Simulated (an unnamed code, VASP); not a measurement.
## LiBr in VASP and in the unnamed code

INCAR

```
PREC     = Accurate       # precision mode
ENCUT    = 750            # plane-wave cutoff, eV
EDIFF    = 1E-6           # SCF threshold, eV
ISMEAR   = 0              # smearing method
SIGMA    = 0.1            # smearing width, eV
LREAL    = F              # projectors in reciprocal space
LASPH    = T              # aspherical terms in the spheres
NELM     = 120            # most SCF steps
ALGO     = Normal         # electronic algorithm
ISIF     = 2              # what is computed and relaxed
LWAVE    = F              # write WAVECAR
LCHARG   = F              # write CHGCAR
GGA      = PS             # functional
NBANDS   = 12             # bands
GGA_COMPAT= F
```

File KPOINTS:

```
regular mesh
0
Gamma
  6 6 6
```

The input POSCAR:

```
LiBr
1.0
    0.0000000000      2.8321030374      2.8321030374
    2.8321030374      0.0000000000      2.8321030374
    2.8321030374      2.8321030374      0.0000000000
Li Br
1 1
Direct
    0.0000000000      0.0000000000      0.0000000000
    0.5000000000      0.5000000000      0.5000000000
```

Input for the unnamed code:

```yaml
crystal:
  lattice:
    - [0.0, 2.8321030374, 2.8321030374]
    - [2.8321030374, 0.0, 2.8321030374]
    - [2.8321030374, 2.8321030374, 0.0]
  atoms:
    - { symbol: Li, position: [0.0, 0.0, 0.0] }
    - { symbol: Br, position: [0.5, 0.5, 0.5] }
basis:
  ecutwfc: 420
kpoints:
  mp_grid: { grid: [6, 6, 6] }
hamiltonian:
  xc: pbesol
scf:
  occupations: { method: gaussian, width: 0.1 }
output:
  forces: true
  stress: true
  eigenvalues: true
```

Alike in both runs: task single point; functional PBEsol; k mesh 6 × 6 × 6; occupations gaussian, width 0.1 eV; no spin polarisation.

|  | VASP | unnamed code |
| --- | --- | --- |
| version | VASP 6.6.1 | unnamed code |
| potentials or method | VASP PAW PBE potentials, release 64 (Li_sv, Br), cutoff 750 eV | scalar-relativistic, plane waves, PAW |
| valence electrons in the cell | 10 | 10 |

```csv
,VASP,unnamed code,unnamed code less VASP
gap on the k mesh at the Fermi level (eV),4.42,4.42,-0.002
least direct gap on the mesh (eV),4.42,4.42,-0.002
pressure (GPa),-2.9,-2.9,+0.02
```

VASP's potentials were made for PBE, not for PBEsol. The functional is the same, so the differences come from potentials, cutoffs and numerics.
